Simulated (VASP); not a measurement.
## V: relaxation of cell and atoms with PBE+D3(BJ)

The system is V.

```
V
1.0
    -1.49861    1.49861    1.49861
     1.49861   -1.49861    1.49861
     1.49861    1.49861   -1.49861
V
1
Direct
  0.00000 0.00000 0.00000
```

| Quantity | Value |
| --- | --- |
| Program | VASP 6.6.1 |
| Task | relaxation of cell and atoms |
| Functional | PBE |
| Dispersion | D3(BJ) |
| Potentials or basis | VASP PAW PBE potentials, release 64 (V_sv) |
| Cutoff | 500 eV |
| k mesh | 20 × 20 × 20 |
| Occupations | gaussian, width 0.1 eV |
| Spin | no spin polarisation |
| Dipole correction | no |
| Further INCAR settings | ALGO = Normal; EDIFF = 1e-07; IBRION = 2; EDIFFG = -0.005; NSW = 70; ISIF = 3 |

```
Relaxed volume                        : 12.86 Å³/atom
Relaxed cell                          : a = 2.557 Å, b = 2.557 Å, c = 2.557 Å, α = 109.47°, β = 109.47°, γ = 109.47°
Space group after relaxing (to 0.1 Å) : Im-3m (No. 229)
Energy gained by relaxing             : 16.1 meV/atom
Ionic steps                           : 4
Pressure after relaxing               : 0.1 GPa
Band gap on the k mesh                : zero (an odd number of electrons rules out a gap without spin polarisation)
Dispersion energy per atom            : -0.712 eV
```

The path:
| step | energy change (eV) | largest force (eV/Å) | pressure (GPa) | volume (Å³) |
| --- | --- | --- | --- | --- |
| 1 | 0.0000 | 0.0000 | -8.36 | 13.46 |
| 2 | 0.0121 | 0.0000 | 12.97 | 12.14 |
| 3 | -0.0161 | 0.0000 | -0.12 | 12.88 |
| 4 | -0.0161 | 0.0000 | 0.06 | 12.86 |

Final structure:
```
V
1.0
    -1.47605    1.47605    1.47605
     1.47605   -1.47605    1.47605
     1.47605    1.47605   -1.47605
V
1
Direct
  0.00000 0.00000 0.00000
```

Levels at points of the mesh, in eV from the Fermi level:
```tsv
k point	band 2	band 3	band 4	band 5	band 6	band 7	band 8	band 9	band 10
(0.00, 0.00, 0.00)	-36.89	-36.89	-36.89	-6.68	0.42	0.42	0.42	2.55	2.55
(0.50, 0.00, 0.00)	-37.93	-37.21	-36.90	-3.33	-1.22	1.82	2.56	2.94	4.37
(0.50, 0.50, 0.50)	-37.59	-37.59	-37.59	-3.21	-3.21	3.95	3.95	3.95	10.65
```

Wall time 59 s on 1 thread of Intel Xeon 8481C, with other jobs on the host, peak memory 0.17 GiB.
